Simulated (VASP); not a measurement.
Al2O3: single point with PBE

The system is Al2O3.

```
Al O
1.0
     1.37516    0.79395    6.86895
    -1.37516    0.79395    6.86895
     0.00000   -1.58790    6.86895
Al O
2 3
Direct
  0.80706 0.80706 0.80706
  0.30674 0.30674 0.30674
  0.97183 0.97183 0.97183
  0.41788 0.41788 0.41788
  0.19349 0.19349 0.19349
```

This cell differs from its parent crystal: ratio of the length along z to the lengths across it x 1.3, volume and fractional coordinates fixed.

```
Program                : VASP 6.6.1
Task                   : single point
Functional             : PBE
Potentials or basis    : VASP PAW PBE potentials, release 64 (Al, O)
Cutoff                 : 600 eV
k mesh                 : 12 × 12 × 12
Occupations            : gaussian, width 0.05 eV
Spin                   : no spin polarisation
Dipole correction      : no
Further INCAR settings : ALGO = Normal; EDIFF = 1e-06; NBANDS = 20
```

```json
{
  "Pressure": "30.2 GPa",
  "Largest force": "0.638 eV/Å",
  "Band gap on the k mesh": "2.98 eV"
}
```

Forces in eV/Å, atoms in the order of the input:
```
Al   0.000  0.000 -0.525
Al   0.000  0.000  0.638
O    0.000  0.000 -0.247
O    0.000  0.000  0.618
O    0.000  0.000 -0.484
```

Stress tensor (GPa, compression positive):
```
 69.42   0.00   0.00
  0.00  69.42   0.00
  0.00   0.00 -48.25
```

Levels at points of the mesh, in eV from the valence-band top:
| k point | band 9 | band 10 | band 11 | band 12 | band 13 | band 14 | band 15 | band 16 |
| --- | --- | --- | --- | --- | --- | --- | --- | --- |
| (0.00, 0.00, 0.00) | -0.65 | -0.65 | 0.00 | 0.00 | 2.99 | 7.58 | 8.65 | 10.36 |
| (0.50, 0.00, 0.00) | -2.67 | -2.15 | -1.69 | -0.77 | 5.35 | 6.85 | 8.33 | 10.35 |
| (0.50, 0.50, 0.00) | -2.78 | -2.01 | -1.67 | -0.80 | 5.33 | 6.41 | 9.00 | 10.27 |
| (0.50, 0.50, 0.50) | -0.65 | -0.65 | 0.00 | 0.00 | 4.09 | 6.27 | 9.16 | 10.79 |

It took 24 min on 1 thread of Intel Xeon 8259CL, with other jobs on the host, peak memory 0.51 GiB.

Caveat: the cell stands under pressure. A k mesh can miss the band edges.
